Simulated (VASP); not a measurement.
# Nb3C5 (I4/mmm) in VASP: single point with PBE

Aim: the single point of Nb3C5 with PBE.

All numbers are computed with VASP 6.6.1; they aren't measurements. Logs are shortened: lines on timing, memory, paths and dates and some standing lists are left out, and cuts for length are marked.

## (1) The cell of the first run

It takes space group I4/mmm (No. 139, tetragonal). Conventional cell: a = 3.240 Å, b = 3.240 Å, c = 15.964 Å, α = 90.00°, β = 90.00°, γ = 90.00°. Within 2.9 Å of Nb (site symmetry 4/mmm) lie 6 C at 2.20 to 2.29 Å. Within 2.9 Å of Nb (site symmetry 4mm) lie 10 C at 2.16 to 2.64 Å. C (site symmetry 4mm) has 1 C at 1.37 Å within 1.8 Å. C (site symmetry 4mm) has 1 C at 1.37 Å within 1.8 Å. Within 3.0 Å of C (site symmetry 4/mmm) lie 6 Nb at 2.26 to 2.29 Å.

## (2) Single point, PBE

File INCAR:

```
PREC     = Accurate       # precision mode
ENCUT    = 520            # plane-wave cutoff, eV
EDIFF    = 1E-7           # SCF threshold, eV
ISMEAR   = 0              # smearing method
SIGMA    = 0.2            # smearing width, eV
LREAL    = F              # projectors in reciprocal space
LASPH    = T              # aspherical terms in the spheres
NELM     = 100            # most SCF steps
ALGO     = Normal         # electronic algorithm
ISIF     = 2              # what is computed and relaxed
LWAVE    = F              # write WAVECAR
LCHARG   = F              # write CHGCAR
GGA      = PE             # functional
NBANDS   = 40             # bands
```

File KPOINTS:

```
Automatic mesh
0
Gamma
  6 6 6
```

File POSCAR:

```
Nb3C5
1.0
   -1.6202358900      1.6202358900      7.9818792226
    1.6202358900     -1.6202358900      7.9818792226
    1.6202358900      1.6202358900     -7.9818792226
Nb C
3 5
Direct
    0.0000000000      0.0000000000      0.0000000000
    0.6413469062      0.6413469062      0.0000000000
    0.3586530938      0.3586530938      0.0000000000
    0.1377489912      0.1377489912      0.0000000000
    0.2235710647      0.2235710647      0.0000000000
    0.8622510088      0.8622510088      0.0000000000
    0.7764289353      0.7764289353      0.0000000000
    0.5000000000      0.5000000000      0.0000000000
```

Potentials or basis: VASP PAW PBE potentials, release 64 (Nb_sv, C).

Started as:

```bash
cat potpaw_PBE.64/Nb_sv/POTCAR potpaw_PBE.64/C/POTCAR > POTCAR
mpirun -np 1 vasp_std > vasp.out
```

OUTCAR:

```text
PREC = Accurate
   ENCUT = 520
   EDIFF = 1E-7
   ISMEAR = 0
   LREAL = F
   LASPH = T
   NELM = 100
   ISIF = 2
   GGA = PE

 ion  position               nearest neighbor table
   1  0.000  0.000  0.000-   4 2.20   6 2.20   8 2.29   8 2.29   8 2.29   8 2.29
   2  0.641  0.641  0.000-   7 2.16   8 2.26   4 2.29   4 2.29   4 2.29   4 2.29
   3  0.359  0.359  0.000-   5 2.16   8 2.26   6 2.29   6 2.29   6 2.29   6 2.29
   4  0.138  0.138  0.000-   5 1.37   1 2.20   2 2.29   2 2.29   2 2.29   2 2.29
   5  0.224  0.224  0.000-   4 1.37   3 2.16
   6  0.862  0.862  0.000-   7 1.37   1 2.20   3 2.29   3 2.29   3 2.29   3 2.29
   7  0.776  0.776  0.000-   6 1.37   2 2.16
   8  0.500  0.500  0.000-   2 2.26   3 2.26   1 2.29   1 2.29   1 2.29   1 2.29

  LATTYP: Found a body centered tetragonal cell.
 ALAT       =     3.2404717800
 C/A-ratio  =     4.9263686059

  Lattice vectors:

 A1 = (  -1.6202358900,   1.6202358900,   7.9818792226)
 A2 = (   1.6202358900,  -1.6202358900,   7.9818792226)
 A3 = (   1.6202358900,   1.6202358900,  -7.9818792226)

Analysis of symmetry for initial positions (statically):
=====================================================================
 Subroutine PRICEL returns:
 Original cell was already a primitive cell.

 Routine SETGRP: Setting up the symmetry group for a
 body centered tetragonal supercell.

 Subroutine GETGRP returns: Found 16 space group operations
 (whereof 16 operations were pure point group operations)
 out of a pool of 16 trial point group operations.

The static configuration has the point symmetry D_4h.

Analysis of symmetry for dynamics (positions and initial velocities):
=====================================================================
 Subroutine PRICEL returns:
 Original cell was already a primitive cell.

 Routine SETGRP: Setting up the symmetry group for a
 body centered tetragonal supercell.

 Subroutine GETGRP returns: Found 16 space group operations
 (whereof 16 operations were pure point group operations)
 out of a pool of 16 trial point group operations.

The dynamic configuration has the point symmetry D_4h.

 Subroutine INISYM returns: Found 16 space group operations
 (whereof 16 operations are pure point group operations),
 and found     1 'primitive' translations

[... 105 lines left out ...]
   NELM   =    100;   NELMIN=  2; NELMDL= -5     # of ELM steps
   EDIFF  = 0.1E-06   stopping-criterion for ELM
   LREAL  =      F    real-space projection
   EDIFFG = 0.1E-05   stopping-criterion for IOM
   NSW    =      0    number of steps for IOM
   IBRION =     -1    ionic relax: 0-MD 1-quasi-New 2-CG
   NFREE  =      0    steps in history (QN), initial steepest desc. (CG)
   ISIF   =      2    stress and relaxation
   ISYM   =      2    0-nonsym 1-usesym 2-fastsym
   POTIM  = 0.5000    time-step for ionic-motion
   TEBEG  =    0.0;   TEEND  =   0.0 temperature during run
   PSTRESS=    0.0 pullay stress
   NELECT =      59.0000    total number of electrons
   NUPDOWN=      -1.0000    fix difference up-down
   EMIN   =  10.00;   EMAX   =-10.00  energy-range for DOS
   EFERMI =   0.00;   METHOD = LEGACY
   ISMEAR =     0;   SIGMA  =   0.20  broadening in eV -4-tet -1-fermi 0-gaus
   EFERMI_NEDOS =   21; number of points for ismear=-14 and -15
   IALGO  =     38    algorithm
   IMIX   =      4    mixing-type and parameters
     AMIX     =   0.40;   BMIX     =  1.00
     AMIX_MAG =   1.60;   BMIX_MAG =  1.00
  volume/ion in A,a.u.               =      10.48        70.70
  Fermi-wavevector in a.u.,A,eV,Ry     =   1.456303  2.752013 28.855470  2.120817
  Thomas-Fermi vector in A             =   2.573237
   LORBIT       =      0    0 simple, 1 ext, 2 COOP (PROOUT), +10 PAW based schemes
   GGA     = PE    functional components
   LHFCALC =     F    Hartree Fock is set to
   AEXX    =    0.0000 exact exchange contribution
   IVDW    =     0    specifies the selected vdW correction
   LEPSILON=     F    determine dielectric tensor
   LRPA    =     F    only Hartree local field effects (RPA)
 non-spin polarized calculation
 Gauss-broadening in eV      SIGMA  =   0.20
  energy-cutoff  :      520.00
  volume of cell :       83.81
 maximum number of plane-waves:      2280
 NGX is ok and might be reduce to    64
   NGX = 31   NGY = 31   NGZ = 31

 number of electron      59.0000002 magnetization

 Free energy of the ion-electron system (eV)
  ---------------------------------------------------
  ext. energy  EPLUGINS =         0.00000000
  ---------------------------------------------------
  free energy    TOTEN  =       -74.90865268 eV

  energy without entropy =      -74.84570325  energy(sigma->0) =      -74.87717796

 E-fermi :  11.4006     XC(G=0): -12.7476

 val. band max:       11.3270671720   @ k =   0.5000   0.0000   0.0000
 cond. band min:      11.4049544540   @ k =  -0.1667   0.5000   0.1667
 fundamental gap:      0.0778872820
 Fermi energy:        11.4006333144

 k-point     1 :       0.0000    0.0000    0.0000
  band No.  band energies     occupation
      1     -44.5327      2.00000
      2     -44.4722      2.00000
      3     -44.4470      2.00000
      4     -20.8552      2.00000
      5     -20.5400      2.00000
      6     -20.5394      2.00000
[... 1021 lines left out ...]
     39      14.7971      0.00000
     40      15.2080      0.00000

 [... further k-points ...]
[... 5 lines left out ...]
  --------------------------------------------------------------------------------------
  -------------------------------------------------------------------------------------
  Total       -0.4035323     -0.4035323     -0.3685338      0.0000000     -0.0000000      0.0000000
  in kB       -7.7137802     -7.7137802     -7.0447611      0.0000000     -0.0000000      0.0000000
  external PRESSURE =      -7.4907738 kB  Pullay stress =       0.0000000 kB

 VOLUME and BASIS-vectors are now :
 -----------------------------------------------------------------------------
  energy-cutoff  :      520.00
  volume of cell :       83.81
      direct lattice vectors                 reciprocal lattice vectors
    -1.620235890  1.620235890  7.981879223     0.000000000  0.308597040  0.062641890
     1.620235890 -1.620235890  7.981879223     0.308597040  0.000000000  0.062641890
     1.620235890  1.620235890 -7.981879223     0.308597040  0.308597040  0.000000000

 POSITION                                       TOTAL-FORCE (eV/Angst)
 -----------------------------------------------------------------------------------
      0.00000      0.00000      0.00000         0.000000      0.000000     -0.000000
      0.00000      0.00000     10.23831         0.000000      0.000000      0.003335
      0.00000      0.00000      5.72545         0.000000      0.000000     -0.003335
      0.00000      0.00000      2.19899        -0.000000     -0.000000     -0.022395
      0.00000      0.00000      3.56903         0.000000      0.000000      0.087909
      0.00000      0.00000     13.76477         0.000000      0.000000      0.022395
      0.00000      0.00000     12.39472        -0.000000     -0.000000     -0.087909
      0.00000      0.00000      7.98188         0.000000      0.000000     -0.000000
 -----------------------------------------------------------------------------------
    total drift:                               -0.000000      0.000000     -0.000000

  FREE ENERGIE OF THE ION-ELECTRON SYSTEM (eV)
  ---------------------------------------------------
  free  energy   TOTEN  =       -74.9086526784 eV

  energy  without entropy=      -74.8457032483  energy(sigma->0) =      -74.87717796
```

OSZICAR:

```text
N       E                     dE             d eps       ncg     rms          rms(c)
DAV:   1     0.606045797404E+03    0.60605E+03   -0.31333E+04  2400   0.150E+03
DAV:   2    -0.343026626259E+02   -0.64035E+03   -0.62162E+03  2928   0.569E+02
DAV:   3    -0.846465300068E+02   -0.50344E+02   -0.49215E+02  4080   0.127E+02
DAV:   4    -0.877392939371E+02   -0.30928E+01   -0.30725E+01  4016   0.261E+01
DAV:   5    -0.878648510271E+02   -0.12556E+00   -0.12526E+00  3792   0.561E+00    0.223E+01
DAV:   6    -0.755507433726E+02    0.12314E+02   -0.84016E+01  3536   0.404E+01    0.782E+00
DAV:   7    -0.749268604304E+02    0.62388E+00   -0.84936E+00  4088   0.158E+01    0.461E+00
DAV:   8    -0.749243142942E+02    0.25461E-02   -0.73907E-01  3472   0.521E+00    0.270E+00
DAV:   9    -0.749149411333E+02    0.93732E-02   -0.24766E-01  3560   0.325E+00    0.799E-01
DAV:  10    -0.749081329611E+02    0.68082E-02   -0.57541E-02  3888   0.198E+00    0.374E-01
DAV:  11    -0.749084197207E+02   -0.28676E-03   -0.76997E-03  3872   0.671E-01    0.193E-01
DAV:  12    -0.749086195725E+02   -0.19985E-03   -0.98097E-04  3472   0.215E-01    0.584E-02
DAV:  13    -0.749086490138E+02   -0.29441E-04   -0.20046E-04  3680   0.779E-02    0.167E-02
DAV:  14    -0.749086528674E+02   -0.38536E-05   -0.16059E-05  4256   0.273E-02    0.823E-03
DAV:  15    -0.749086522563E+02    0.61106E-06   -0.20235E-06  3784   0.123E-02    0.325E-03
DAV:  16    -0.749086527210E+02   -0.46464E-06   -0.23581E-07  2424   0.404E-03    0.101E-03
DAV:  17    -0.749086526784E+02    0.42615E-07   -0.54195E-08  1904   0.203E-03
   1 F= -.74908653E+02 E0= -.74877178E+02  d E =-.629494E-01
```

stdout:

```text
POSCAR found type information on POSCAR NbC
 POSCAR found :  2 types and       8 ions
 scaLAPACK will be used
 LDA part: xc-table for (Slater+PW92), standard interpolation
 POSCAR, INCAR and KPOINTS ok, starting setup
 FFT: planning ... GRIDC
 FFT: planning ... GRID_SOFT
 FFT: planning ... GRID
 WAVECAR not read
 entering main loop
```

Run time: 12 min. Hardware: 1 thread of Intel Xeon Platinum 8488C (Sapphire Rapids), shared host; peak memory 0.56 GiB.

Results:

```
Free energy   : -74.9087 eV
Pressure      : -0.7 GPa
Largest force : 0.088 eV/Å
```

Forces in eV/Å, atoms in the order of the input:
```
Nb   0.000  0.000  0.000
Nb   0.000  0.000  0.003
Nb   0.000  0.000 -0.003
C    0.000  0.000 -0.022
C    0.000  0.000  0.088
C    0.000  0.000  0.022
C    0.000  0.000 -0.088
C    0.000  0.000  0.000
```

Levels at points of the mesh, in eV from the Fermi level:
| k point | band 25 | band 26 | band 27 | band 28 | band 29 | band 30 | band 31 | band 32 | band 33 | band 34 |
| --- | --- | --- | --- | --- | --- | --- | --- | --- | --- | --- |
| (0.00, 0.00, 0.00) | -3.16 | -2.13 | -2.13 | -2.09 | -1.76 | -1.62 | -1.62 | 0.18 | 0.61 | 1.24 |
| (0.50, 0.00, 0.00) | -4.62 | -4.58 | -0.44 | -0.31 | -0.07 | 0.45 | 1.23 | 1.42 | 1.60 | 1.67 |
| (0.50, 0.50, 0.00) | -4.33 | -3.63 | -3.08 | -2.24 | -0.86 | 0.47 | 1.29 | 1.60 | 2.22 | 2.60 |
| (0.50, 0.50, 0.50) | -3.00 | -2.56 | -1.96 | -1.96 | -1.90 | -0.82 | -0.82 | 0.23 | 0.46 | 0.46 |

Caveat: the k points lie up to 0.46 Å⁻¹ apart.
